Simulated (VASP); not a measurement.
# Sr8Ti8O23 (a cell with a defect): relaxation of the atoms with PBEsol

The system is Sr8Ti8O23 (a cell with a defect).

```
Sr Ti O
1.0
     7.78282    0.00000    0.00000
     0.00000    7.78282    0.00000
     0.00000    0.00000    7.78282
Sr Ti O
8 8 23
Direct
  0.00211 0.00197 0.99606
  0.99554 0.99919 0.50585
  0.00058 0.49890 0.99616
  0.00249 0.50075 0.49772
  0.49960 0.00217 0.99748
  0.50010 0.99645 0.49874
  0.50260 0.49696 0.00114
  0.49854 0.50035 0.50447
  0.24768 0.24804 0.25274
  0.24491 0.25190 0.74790
  0.24754 0.75020 0.24914
  0.24885 0.75001 0.75037
  0.75479 0.24709 0.25031
  0.74908 0.24972 0.75201
  0.75109 0.74863 0.25222
  0.75076 0.75407 0.75023
  0.25147 0.25060 0.99979
  0.25257 0.75412 0.00216
  0.25083 0.74970 0.50085
  0.74983 0.25122 0.00296
  0.75302 0.24880 0.50193
  0.75122 0.74718 0.99808
  0.75326 0.75107 0.49993
  0.99671 0.24975 0.25046
  0.00014 0.24793 0.74974
  0.00249 0.74912 0.24945
  0.00161 0.74952 0.74983
  0.49910 0.25113 0.24894
  0.50101 0.24945 0.74283
  0.49743 0.75014 0.24829
  0.49730 0.75191 0.75189
  0.25133 0.99786 0.24501
  0.24800 0.00408 0.74400
  0.25042 0.49744 0.24807
  0.24392 0.50208 0.74969
  0.75164 0.99672 0.25185
  0.74906 0.00258 0.75060
  0.75051 0.50017 0.24549
  0.74975 0.49464 0.75374
```

```json
{
  "Program": "VASP 6.6.1",
  "Task": "relaxation of the atoms",
  "Functional": "PBEsol",
  "Potentials or basis": "VASP PAW PBE potentials, release 64 (Sr_sv, Ti_sv, O)",
  "Cutoff": "520 eV",
  "k mesh": "1 × 1 × 1, shifted",
  "Occupations": "fermi-dirac, width 0.05 eV",
  "Spin": "no spin polarisation",
  "Dipole correction": "no",
  "Charge": "2",
  "Further INCAR settings": "LREAL = Auto; ALGO = Normal; EDIFF = 1e-06; ISYM = 0; IBRION = 2; EDIFFG = -0.03; NSW = 100; NELECT = 312.0"
}
```

```json
{"Energy gained by relaxing": "58.2 meV/atom", "Ionic steps": "16", "Largest force after relaxing": "0.024 eV/Å"}
```

Forces in eV/Å, atoms in the order of the input:
```
Sr  -0.003 -0.007 -0.011
Sr  -0.001  0.000  0.003
Sr  -0.010  0.009  0.002
Sr   0.003 -0.002 -0.003
Sr   0.006 -0.005 -0.007
Sr   0.005  0.000  0.001
Sr   0.011  0.009 -0.013
Sr   0.000  0.001 -0.001
Ti  -0.004 -0.004  0.010
Ti   0.001  0.000  0.001
Ti   0.010 -0.005  0.001
Ti   0.001 -0.005  0.003
Ti   0.005  0.007 -0.001
Ti  -0.002  0.004 -0.008
Ti  -0.011 -0.006 -0.020
Ti   0.000  0.001  0.018
O   -0.001 -0.002  0.008
O   -0.006 -0.007  0.008
O   -0.003 -0.002 -0.003
O    0.007  0.004  0.004
O    0.002  0.004 -0.011
O    0.004  0.003 -0.001
O    0.001  0.007 -0.007
O    0.000  0.006 -0.003
O    0.000 -0.006  0.002
O   -0.005  0.006 -0.005
O    0.003 -0.004 -0.001
O   -0.010  0.005  0.000
O    0.009 -0.005  0.015
O   -0.016  0.010 -0.005
O   -0.002  0.001  0.001
O   -0.004  0.006  0.004
O    0.001 -0.006  0.016
O   -0.007 -0.008  0.008
O    0.004 -0.006  0.005
O   -0.001 -0.004 -0.007
O    0.011  0.005  0.005
O   -0.003  0.000 -0.007
O    0.006 -0.005 -0.003
```

Step by step:
| step | energy change (eV) | largest force (eV/Å) | pressure (GPa) |
| --- | --- | --- | --- |
| 1 | 0.0000 | 4.9535 | -6.02 |
| 2 | -1.6164 | 3.0187 | -4.04 |
| 3 | -1.8518 | 0.7812 | -4.81 |
| 4 | -2.0774 | 0.8297 | -4.97 |
| 5 | -2.1055 | 1.3043 | -4.98 |
| 6 | -2.2129 | 0.4478 | -5.26 |
| 7 | -2.2133 | 0.3760 | -5.25 |
| 8 | -2.2375 | 0.2927 | -5.27 |
| 9 | -2.2377 | 0.3593 | -5.27 |
| 10 | -2.2582 | 0.2170 | -5.32 |
| 11 | -2.2610 | 0.4173 | -5.33 |
| 12 | -2.2666 | 0.1870 | -5.44 |
| 13 | -2.2674 | 0.0749 | -5.42 |
| 14 | -2.2689 | 0.0369 | -5.44 |
| 15 | -2.2689 | 0.0469 | -5.44 |
| 16 | -2.2694 | 0.0238 | -5.43 |

Final structure:
```
CELL_PARAMETERS angstrom
7.78282 0.00000 0.00000
0.00000 7.78282 0.00000
0.00000 0.00000 7.78282
ATOMIC_POSITIONS crystal
Sr 0.99142 0.99166 0.00015
Sr 0.99128 0.99134 0.49987
Sr 0.99170 0.50815 0.99962
Sr 0.99122 0.50847 0.49989
Sr 0.50831 0.99129 0.00028
Sr 0.50838 0.99129 0.49994
Sr 0.50819 0.50832 0.00036
Sr 0.50844 0.50850 0.49998
Ti 0.25020 0.24990 0.23329
Ti 0.25009 0.24992 0.76557
Ti 0.24992 0.75011 0.25372
Ti 0.24987 0.75005 0.74620
Ti 0.74974 0.24987 0.25396
Ti 0.74980 0.24984 0.74643
Ti 0.75005 0.74987 0.24951
Ti 0.74983 0.74987 0.75040
O 0.25173 0.24927 0.99938
O 0.25000 0.75064 0.99922
O 0.25018 0.74958 0.49934
O 0.74862 0.24937 0.99974
O 0.75087 0.24993 0.49984
O 0.75014 0.74993 0.99983
O 0.75001 0.74937 0.49982
O 0.00705 0.24952 0.26764
O 0.00622 0.24988 0.73235
O 0.00069 0.74948 0.24790
O 0.00024 0.75041 0.75141
O 0.49352 0.24948 0.26936
O 0.49286 0.25049 0.72929
O 0.49988 0.74945 0.24763
O 0.49930 0.74969 0.75158
O 0.25031 0.00628 0.26782
O 0.24982 0.00691 0.72941
O 0.25043 0.49311 0.26706
O 0.24911 0.49343 0.73082
O 0.75032 0.00013 0.24831
O 0.74903 0.00029 0.75135
O 0.75034 0.49910 0.24778
O 0.74976 0.49943 0.75204
```

Levels at points of the mesh, in eV from the Fermi level:
| k point | band 153 | band 154 | band 155 | band 156 | band 157 | band 158 | band 159 | band 160 |
| --- | --- | --- | --- | --- | --- | --- | --- | --- |
| (0.25, 0.25, 0.25) | -1.44 | -1.43 | -1.33 | -1.28 | 1.25 | 1.32 | 1.37 | 1.43 |

It took 35 min on 1 × NVIDIA H100 80GB with 1 thread of AMD EPYC 7R13 Processor (Zen 3), on a shared host, peak memory 1.6 GiB.

Caveat: the cell carries a net charge on a neutralising background, which shifts energy and pressure; the cell is charged against a uniform background, so pressure and absolute levels hang on convention; the PAW data sets were made with another functional, which shifts forces and pressure a little.
